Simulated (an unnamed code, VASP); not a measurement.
Two plane-wave programs on GaAs4

```xyz
5
Lattice="4.5024 0.0000 0.0000 -2.2512 3.8992 0.0000 0.0000 0.0000 6.8230" Properties=species:S:1:pos:R:3 pbc="T T T"
Ga    0.0000    0.0000    3.4115
As    2.2512    0.0000    0.0000
As   -1.1256    1.9496    0.0000
As    1.1256    1.9496    0.0000
As    0.0000    0.0000    0.0000
```

Alike in both runs: task relaxation of cell and atoms; functional PBE; k mesh 6 × 6 × 4; occupations gaussian, width 0.1 eV; no spin polarisation.

```csv
,VASP,unnamed code
version,VASP 6.6.1,unnamed code
potentials or method,"VASP PAW PBE potentials, release 64 (Ga_d, As), cutoff 600 eV","scalar-relativistic, plane waves, PAW"
valence electrons in the cell,33,73
```

|  | VASP | unnamed code | unnamed code less VASP |
| --- | --- | --- | --- |
| gap on the k mesh at the Fermi level, each at its own relaxed structure (eV) | none | none | - |
| relaxed volume (Å³/atom) | 28.87 | 28.70 | -0.169 |
| relaxed cell length with the largest relative difference (Å) | 5.328 | 5.317 | -0.0106 |

A gap of «none» marks a metal or a gap that the smearing closes. VASP's potentials hold 33 valence electrons a cell and the unnamed code's 73, so a difference there can come from the potentials and not from the codes.

Noted on VASP's run: the volume moved by over 15 %.

Cost of the runs:

- unnamed code: 217 s of wall time on 1 thread of an Intel Xeon at 2.5 GHz (Skylake/Cascade Lake), started by `dft run input.yaml --threads 1 --pin off --max-ram 2560MiB --backend cpu --events-out ev --progress --plain --runs-dir out`.

Each time is that of a single run on a shared host, so it is rough. The unnamed code's time covers its whole relaxation, of 14 steps. The unnamed code was a development build. These times show the scale of the cost.
